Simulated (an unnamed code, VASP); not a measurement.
## Ir in VASP and in the unnamed code

```xyz
2
Lattice="12.2385 0.0000 0.0000 0.0000 2.2334 0.0000 0.0000 0.0000 7.1930" Properties=species:S:1:pos:R:3 pbc="T T T"
Ir    3.0596    0.0000    1.1796
Ir    9.1788    0.0000    6.0134
```

Alike in both runs: task single point; functional BLYP; k mesh 3 × 14 × 4; no spin polarisation.

```csv
,VASP,unnamed code
version,VASP 6.6.1,unnamed code
potentials or method,"VASP PAW PBE potentials, release 64 (Ir), cutoff 520 eV","plane waves, PAW"
occupations,"methfessel-paxton of order 1, width 0.1 eV",methfessel-paxton of order 1
valence electrons in the cell,18,34
```

|  | VASP | unnamed code | unnamed code less VASP |
| --- | --- | --- | --- |
| pressure (GPa) | 2.6 | 2.7 | +0.03 |
| traceless stress, the component that is largest in VASP (GPa) | 5.31 | 5.33 | +0.015 |

VASP's potentials were made for PBE, not for BLYP. VASP's potentials hold 18 valence electrons a cell and the unnamed code's 34, so a difference there can come from the potentials and not from the codes.

Neither program's run includes spin-orbit coupling.
